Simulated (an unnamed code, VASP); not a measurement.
Two plane-wave programs on MoS2

```
CELL_PARAMETERS angstrom
1.58550 0.91539 6.11500
-1.58550 0.91539 6.11500
0.00000 -1.83078 6.11500
ATOMIC_POSITIONS crystal
Mo 0.00000 0.00000 0.00000
S 0.25000 0.25000 0.25000
S 0.75000 0.75000 0.75000
```

Alike in both runs: task relaxation of cell and atoms; functional PBEsol; k mesh 10 × 10 × 10; occupations fermi-dirac, width 0.05 eV; no spin polarisation; Hubbard terms Mo d U = 4.0 eV.

|  | VASP | unnamed code |
| --- | --- | --- |
| version | VASP 6.6.1 | unnamed code |
| potentials or method | VASP PAW PBE potentials, release 64 (Mo_sv, S) | unnamed-code PAW |
| plane-wave cutoff (eV) | 600 | 420 |
| valence electrons in the cell | 26 | 26 |

VASP gave:

```
gap on the k mesh at the Fermi level, each at its own relaxed structure (eV)  : none
relaxed volume (Å³/atom)                                                      : 17.57
relaxed length of the cell vector where the two differ most in proportion (Å) : 6.371
```

Task: Estimate the unnamed code's values.

Result: gap on the k mesh at the Fermi level, each at its own relaxed structure (eV): none; relaxed volume (Å³/atom): 17.11; relaxed length of the cell vector where the two differ most in proportion (Å): 6.344.

VASP's potentials were made for PBE, not for PBEsol. The programs project onto different local orbitals, so the same U acts differently, and such runs can settle in different states. A gap of «none» marks a metal or a gap that the smearing closes.

Noted on the unnamed code's run: the plane-wave basis is chosen anew once the cell has moved, so the energies of steps on either side of that aren't comparable.

How long it took:

- unnamed code: 48 s of wall time on 2 threads of an Intel Xeon at 2.5 GHz (Skylake/Cascade Lake), started by `dft run input.yaml --threads 2 --pin off --max-ram 5632MiB --backend cpu --events-out ev --progress --plain --runs-dir out`.

Each time is that of a single run on a shared host, so it is rough. The unnamed code's time covers its whole relaxation, of 5 steps. The unnamed code was a development build. These times show the scale of the cost.
